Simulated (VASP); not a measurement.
# ZrS2 (P-3m1) in VASP: further runs, part 4 of 4

VASP 6.6.1. The steps go on from the part before.

### Step 6. Electric field gradients, PBE (23.14 Å³/atom)

This run uses another cell than the first one, of 23.14 Å³/atom.

Contents of INCAR:

```
PREC = Accurate ; ENCUT = 400
EDIFF = 1E-8 ; ISMEAR = -1
SIGMA = 0.01 ; LREAL = F
LASPH = T ; NELM = 120
ALGO = Normal ; ISIF = 2
LWAVE = F ; LCHARG = F
GGA = PE ; LEFG = T
NBANDS = 19 ; GGA_COMPAT = F
```

Contents of KPOINTS:

```
Automatic mesh
0
Gamma
  10 10 5
```

Contents of POSCAR:

```
ZrS2
1.0
    3.6777676638      0.0000000000      0.0000000000
   -1.8388838319      3.1850402260      0.0000000000
    0.0000000000      0.0000000000      5.9269825124
Zr S
1 2
Direct
    0.0000000000      0.0000000000      0.0000000000
    0.3333333333      0.6666666667      0.2492000000
    0.6666666667      0.3333333333      0.7508000000
```

Potentials or basis: VASP PAW PBE potentials, release 64 (Zr_sv, S).

Run with:

```bash
$ cat potpaw_PBE.64/Zr_sv/POTCAR potpaw_PBE.64/S/POTCAR > POTCAR
$ mpirun -np 1 vasp_std > vasp.out
```

OUTCAR:

```text
PREC = Accurate
   ENCUT = 400
   EDIFF = 1E-8
   ISMEAR = -1
   LREAL = F
   LASPH = T
   NELM = 120
   ISIF = 2
   GGA = PE

 ion  position               nearest neighbor table
   1  0.000  0.000  0.000-   2 2.59   3 2.59   2 2.59   3 2.59   3 2.59   2 2.59
   2  0.333  0.667  0.249-   1 2.59   1 2.59   1 2.59
   3  0.667  0.333  0.751-   1 2.59   1 2.59   1 2.59

  LATTYP: Found a hexagonal cell.
 ALAT       =     3.6777676638
 C/A-ratio  =     1.6115706739

  Lattice vectors:

 A1 = (   3.6777676638,   0.0000000000,   0.0000000000)
 A2 = (  -1.8388838319,   3.1850402260,   0.0000000000)
 A3 = (   0.0000000000,   0.0000000000,   5.9269825124)

Analysis of symmetry for initial positions (statically):
=====================================================================
 Subroutine PRICEL returns:
 Original cell was already a primitive cell.

 Routine SETGRP: Setting up the symmetry group for a
 hexagonal supercell.

 Subroutine GETGRP returns: Found 12 space group operations
 (whereof 12 operations were pure point group operations)
 out of a pool of 24 trial point group operations.

The static configuration has the point symmetry D_3d.

Analysis of symmetry for dynamics (positions and initial velocities):
=====================================================================
 Subroutine PRICEL returns:
 Original cell was already a primitive cell.

 Routine SETGRP: Setting up the symmetry group for a
 hexagonal supercell.

 Subroutine GETGRP returns: Found 12 space group operations
 (whereof 12 operations were pure point group operations)
 out of a pool of 24 trial point group operations.

The dynamic configuration has the point symmetry D_3d.

 Subroutine INISYM returns: Found 12 space group operations
 (whereof 12 operations are pure point group operations),
 and found     1 'primitive' translations

----------------------------------------------------------------------------------------

                                     Primitive cell

  volume of cell :      69.4277

  direct lattice vectors                    reciprocal lattice vectors
     3.677767664  0.000000000  0.000000000     0.271904071  0.156983889  0.000000000
    -1.838883832  3.185040226  0.000000000     0.000000000  0.313967777  0.000000000
     0.000000000  0.000000000  5.926982512     0.000000000  0.000000000  0.168719917

  length of vectors
     3.677767664  3.677767664  5.926982512     0.313967777  0.313967777  0.168719917

  position of ions in fractional coordinates (direct lattice)
     0.000000000  0.000000000  0.000000000
     0.333333333  0.666666667  0.249200000
     0.666666667  0.333333333  0.750800000

  ion indices of the primitive-cell ions
   primitive index   ion index
                 1           1
                 2           2
                 3           3

----------------------------------------------------------------------------------------

 KPOINTS: Automatic mesh

Automatic generation of k-mesh.
 Grid dimensions read from file:
 generate k-points for:   10   10    5

[... 74 lines left out ...]
   NELECT =      24.0000    total number of electrons
   NUPDOWN=      -1.0000    fix difference up-down
   EMIN   =  10.00;   EMAX   =-10.00  energy-range for DOS
   EFERMI =   0.00;   METHOD = LEGACY
   ISMEAR =    -1;   SIGMA  =   0.01  broadening in eV -4-tet -1-fermi 0-gaus
   EFERMI_NEDOS =   21; number of points for ismear=-14 and -15
   IALGO  =     38    algorithm
   IMIX   =      4    mixing-type and parameters
     AMIX     =   0.40;   BMIX     =  1.00
     AMIX_MAG =   1.60;   BMIX_MAG =  1.00
  volume/ion in A,a.u.               =      23.14       156.17
  Fermi-wavevector in a.u.,A,eV,Ry     =   1.148950  2.171200 17.960848  1.320085
  Thomas-Fermi vector in A             =   2.285622
   LORBIT       =      0    0 simple, 1 ext, 2 COOP (PROOUT), +10 PAW based schemes
   GGA     = PE    functional components
   LHFCALC =     F    Hartree Fock is set to
   AEXX    =    0.0000 exact exchange contribution
   IVDW    =     0    specifies the selected vdW correction
   LEPSILON=     F    determine dielectric tensor
   LRPA    =     F    only Hartree local field effects (RPA)
 non-spin polarized calculation
  energy-cutoff  :      400.00
  volume of cell :       69.43
 maximum number of plane-waves:      1284
   NGX = 11   NGY = 11   NGZ = 19

 number of electron      24.0000004 magnetization

 Free energy of the ion-electron system (eV)
  ---------------------------------------------------
  ext. energy  EPLUGINS =         0.00000000
  ---------------------------------------------------
  free energy    TOTEN  =       -21.40410354 eV

  energy without entropy =      -21.40410354  energy(sigma->0) =      -21.40410354

 E-fermi :   4.8112     XC(G=0):  -9.5134

 val. band max:        4.4899422089   @ k =   0.0000   0.0000   0.0000
 cond. band min:       5.3622362546   @ k =   0.5000   0.0000   0.4000
 fundamental gap:      0.8722940457
 Fermi energy:         4.8112050094

 k-point     1 :       0.0000    0.0000    0.0000
  band No.  band energies     occupation
      1     -44.5970      2.00000
      2     -22.6421      2.00000
      3     -22.4971      2.00000
      4     -22.4971      2.00000
      5      -8.1542      2.00000
      6      -6.7436      2.00000
[... 505 lines left out ...]
      6      -6.7327      2.00000
[... 11 lines left out ...]
     18      10.8445      0.00000
     19      12.0524      0.00000

 [... further k-points ...]

------------------------ aborting loop because EDIFF is reached ----------------------------------------

  FORCE on cell =-STRESS in cart. coord.  units (eV):
  Direction    XX          YY          ZZ          XY          YZ          ZX
  --------------------------------------------------------------------------------------
  -------------------------------------------------------------------------------------
  Total       -0.3534733     -0.3534733     -0.3391055      0.0000000     -0.0000000      0.0000000
  in kB       -8.1570733     -8.1570733     -7.8255094      0.0000000     -0.0000000      0.0000000
  external PRESSURE =      -8.0465520 kB  Pullay stress =       0.0000000 kB

 VOLUME and BASIS-vectors are now :
 -----------------------------------------------------------------------------
  energy-cutoff  :      400.00
  volume of cell :       69.43
      direct lattice vectors                 reciprocal lattice vectors
     3.677767664  0.000000000  0.000000000     0.271904071  0.156983889  0.000000000
    -1.838883832  3.185040226  0.000000000     0.000000000  0.313967777  0.000000000
     0.000000000  0.000000000  5.926982512     0.000000000  0.000000000  0.168719917

 POSITION                                       TOTAL-FORCE (eV/Angst)
 -----------------------------------------------------------------------------------
      0.00000      0.00000      0.00000        -0.000000      0.000000      0.000000
     -0.00000      2.12336      1.47700         0.000000     -0.000000     -0.341184
      1.83888      1.06168      4.44998        -0.000000      0.000000      0.341184
 -----------------------------------------------------------------------------------
    total drift:                                0.000000      0.000000     -0.000000

  FREE ENERGIE OF THE ION-ELECTRON SYSTEM (eV)
  ---------------------------------------------------
  free  energy   TOTEN  =       -21.4041035448 eV

  energy  without entropy=      -21.4041035448  energy(sigma->0) =      -21.40410354

 Electric field gradients (V/A^2)
---------------------------------------------------------------------
 ion       V_xx      V_yy      V_zz      V_xy      V_xz      V_yz
---------------------------------------------------------------------
   1       6.112     6.112   -12.223     0.000    -0.000     0.000
   2      -0.388    -0.387     0.774     0.001    -0.000     0.000
   3      -0.388    -0.387     0.774     0.001    -0.000     0.000
---------------------------------------------------------------------

 Electric field gradients after diagonalization (V/A^2)
 (convention: |V_zz| > |V_xx| > |V_yy|)
----------------------------------------------------------------------
 ion       V_xx      V_yy      V_zz     asymmetry (V_yy - V_xx)/ V_zz
----------------------------------------------------------------------
   1       6.112     6.112   -12.223       0.000
   2      -0.388    -0.386     0.774       0.003
   3      -0.388    -0.386     0.774       0.003
----------------------------------------------------------------------

           NMR quadrupolar parameters

 Cq : quadrupolar parameter    Cq=e*Q*V_zz/h
 eta: asymmetry parameters     (V_yy - V_xx)/ V_zz
 Q  : nuclear electric quadrupole moment in mb (millibarn)
----------------------------------------------------------------------
 ion       Cq(MHz)       eta       Q (mb)
----------------------------------------------------------------------
   1      -0.030       0.000       1.000
   2       0.002       0.003       1.000
   3       0.002       0.003       1.000
----------------------------------------------------------------------
```

OSZICAR:

```text
N       E                     dE             d eps       ncg     rms          rms(c)
DAV:   1     0.141227441810E+03    0.14123E+03   -0.10365E+04  2204   0.954E+02
DAV:   2    -0.154552144608E+02   -0.15668E+03   -0.15318E+03  2877   0.252E+02
DAV:   3    -0.234216919780E+02   -0.79665E+01   -0.79283E+01  3632   0.517E+01
DAV:   4    -0.235739816923E+02   -0.15229E+00   -0.15188E+00  3063   0.644E+00
DAV:   5    -0.235779505105E+02   -0.39688E-02   -0.39680E-02  3325   0.886E-01    0.152E+01
DAV:   6    -0.214577951416E+02    0.21202E+01   -0.65421E+00  2390   0.140E+01    0.739E+00
DAV:   7    -0.213995594892E+02    0.58236E-01   -0.52299E-01  2913   0.393E+00    0.387E+00
DAV:   8    -0.214040640673E+02   -0.45046E-02   -0.10012E-01  2761   0.185E+00    0.634E-01
DAV:   9    -0.214037968356E+02    0.26723E-03   -0.13028E-02  2518   0.708E-01    0.561E-01
DAV:  10    -0.214041780608E+02   -0.38123E-03   -0.24407E-03  2537   0.349E-01    0.317E-01
DAV:  11    -0.214040804619E+02    0.97599E-04   -0.31030E-04  2644   0.114E-01    0.624E-02
DAV:  12    -0.214041059660E+02   -0.25504E-04   -0.98250E-05  2495   0.531E-02    0.417E-02
DAV:  13    -0.214041033919E+02    0.25741E-05   -0.68732E-06  2666   0.126E-02    0.169E-02
DAV:  14    -0.214041034821E+02   -0.90251E-07   -0.92099E-07  2931   0.461E-03    0.702E-03
DAV:  15    -0.214041035050E+02   -0.22885E-07   -0.50245E-07  2573   0.390E-03    0.265E-03
DAV:  16    -0.214041035349E+02   -0.29867E-07   -0.47648E-08  2900   0.128E-03    0.826E-04
DAV:  17    -0.214041035448E+02   -0.99326E-08   -0.19857E-09  1552   0.281E-04
   1 F= -.21404104E+02 E0= -.21404104E+02  d E =-.961358E-16
```

stdout:

```text
POSCAR found type information on POSCAR ZrS
 POSCAR found :  2 types and       3 ions
 scaLAPACK will be used
 LDA part: xc-table for (Slater+PW92), standard interpolation
 POSCAR, INCAR and KPOINTS ok, starting setup
 FFT: planning ... GRIDC
 FFT: planning ... GRID_SOFT
 FFT: planning ... GRID
 WAVECAR not read
 entering main loop
ion   1

ion   2

ion   3
```

Wall time 41 s (1 thread of Intel Xeon Platinum 8259CL at 2.50GHz (Skylake/Cascade Lake), shared host); peak memory 0.19 GiB.

Results:

```
Free energy                             : -21.4041 eV
Pressure                                : -0.8 GPa
Largest force                           : 0.341 eV/Å
Band gap on the k mesh                  : 0.87 eV (least direct gap 1.55 eV)
Largest electric field gradient by atom : Zr -12.2; S +0.8 V/Å²
```

Forces on the atoms (eV/Å):
```
Zr   0.000  0.000  0.000
S    0.000  0.000 -0.341
S    0.000  0.000  0.341
```

Levels at points of the mesh, in eV from the valence-band top:
| k point | band 10 | band 11 | band 12 | band 13 | band 14 | band 15 |
| --- | --- | --- | --- | --- | --- | --- |
| (0.00, 0.00, 0.00) | -0.11 | -0.11 | 0.00 | 1.55 | 1.55 | 2.21 |
| (0.50, 0.00, 0.00) | -2.42 | -1.86 | -1.23 | 1.02 | 3.22 | 3.53 |

Electric field gradients, principal values (V/Å²):
| atom | least | middle | greatest (by size) |
| --- | --- | --- | --- |
| 1 Zr | 6.112 | 6.112 | -12.223 |
| 2 S | -0.386 | -0.388 | 0.774 |
| 3 S | -0.386 | -0.388 | 0.774 |

Caveat: without QUAD_EFG the Cq values of the log hold for a quadrupole moment of 1 mb, not for the nuclei; this functional lacks dispersion, which binds layers or chains, so the pressure and a relaxed spacing across them are unreliable.

### Step 7. The runs side by side

```tsv
cell	gap on the mesh (eV)	pressure (GPa)	largest force (eV/Å)
a = 3.606, b = 3.606, c = 5.811 Å, angles 90.0, 90.0, 120.0°, 3 atoms	0.82	5.1	0.35
a = 3.642, b = 3.642, c = 5.869 Å, angles 90.0, 90.0, 120.0°, 3 atoms	0.85	1.9	0.01
a = 3.703, b = 3.703, c = 5.850 Å, angles 90.0, 90.0, 120.0°, 3 atoms	0.86	-1.0	0.27
a = 3.678, b = 3.678, c = 5.927 Å, angles 90.0, 90.0, 120.0°, 3 atoms	0.87	-0.8	0.34
```

Alike in all rows: task electric field gradients; level PBE; potentials or basis VASP PAW PBE potentials, release 64 (Zr_sv, S); no spin polarisation; k mesh 10 × 10 × 5; cutoff (eV) 400; smearing fermi-dirac 0.01 eV.

Caveats: this functional lacks dispersion, which binds layers or chains, so the pressure and a relaxed spacing across them are unreliable; the cell stands under pressure (at least some runs).

Total energies depend on the potentials used, so only differences within one code and one set of settings carry meaning.
